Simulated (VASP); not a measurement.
Runs of VASP 6.6.1 on CdS (zincblende type). The structure is that of space group F-43m (No. 216), or close to it. The cells are those of the table. 

```csv
cell,gap on the mesh (eV),pressure (GPa)
"a = 3.648 Å, angles 60.0°, 2 atoms",1.55,49.5
"a = 3.988 Å, angles 60.0°, 2 atoms",1.11,(a)
"a = 3.508 Å, angles 60.0°, 2 atoms",1.67,(b)
"a = 3.335 Å, angles 60.0°, 2 atoms",1.72,(c)
```

Alike in all rows: task single point; level LDA; potentials or basis VASP PAW LDA potentials, release 64 (Cd, S); no spin polarisation; k mesh 11 × 11 × 11; cutoff (eV) 500; smearing fermi-dirac 0.08 eV.

Problem. Estimate the missing entries.

Solution. (a) 5.6; (b) 87.4; (c) 164.7.

Caveats: the cell stands under pressure; an odd mesh through Γ misses points on the zone boundary, where band edges can lie (at least some runs).

A k mesh can miss the band edges, and the runs leave out spin-orbit coupling on Cd.

Time and hardware: 4 timed runs behind this (LDA single point; inputs of 2 atoms) took 8.2 to 27 s of wall time each, on one MPI rank of Intel Xeon 8481C. Launch command: `mpirun -np 1 vasp_std > vasp.out`. The hosts were shared, so the times are rough.
